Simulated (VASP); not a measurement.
**InSe: single point with PBE**

InSe:

```
CELL_PARAMETERS angstrom
2.00000 1.15470 8.44000
-2.00000 1.15470 8.44000
0.00000 -2.30940 8.44000
ATOMIC_POSITIONS crystal
In 0.88860 0.88860 0.88860
In 0.00000 0.00000 0.00000
Se 0.17190 0.17190 0.17190
Se 0.38350 0.38350 0.38350
```

```yaml
Program: VASP 6.6.1
Task: single point
Functional: PBE
Potentials_or_basis: VASP PAW PBE potentials, release 64 (In_d, Se)
Cutoff: 520 eV
k_mesh: 8 × 8 × 8
Occupations: gaussian, width 0.017 eV
Spin: no spin polarisation
Dipole_correction: no
Further_INCAR_settings: ALGO = Normal; EDIFF = 1e-06; NBANDS = 27
```

```
Pressure               : 2.8 GPa
Largest force          : 0.381 eV/Å
Band gap on the k mesh : 0.43 eV
```

Forces on the atoms (eV/Å):
```
In   0.000  0.000  0.381
In   0.000  0.000 -0.365
Se   0.000  0.000 -0.274
Se   0.000  0.000  0.258
```

Stress tensor (GPa, compression positive):
```
3.19 0.00 0.00
0.00 3.19 0.00
0.00 0.00 1.98
```

Levels at points of the mesh, in eV from the valence-band top:
| k point | band 16 | band 17 | band 18 | band 19 | band 20 | band 21 | band 22 | band 23 |
| --- | --- | --- | --- | --- | --- | --- | --- | --- |
| (0.00, 0.00, 0.00) | -1.31 | -1.31 | -1.22 | -1.22 | 1.68 | 2.10 | 4.40 | 4.40 |
| (0.50, 0.00, 0.00) | -2.38 | -2.34 | -2.24 | -1.67 | 1.21 | 1.96 | 3.64 | 3.98 |
| (0.50, 0.50, 0.00) | -2.66 | -2.50 | -2.06 | -1.50 | 1.18 | 1.97 | 3.29 | 3.61 |
| (0.50, 0.50, 0.50) | -1.38 | -1.14 | -1.14 | 0.00 | 0.43 | 2.15 | 4.31 | 4.31 |

It took 8.9 min on 1 thread of Intel(R) Xeon(R) 6975P-C (Granite Rapids), with other jobs on the host, peak memory 0.74 GiB.

Caveat: spin-orbit coupling is left out, which moves the levels of the heavy elements. A k mesh can miss the band edges.
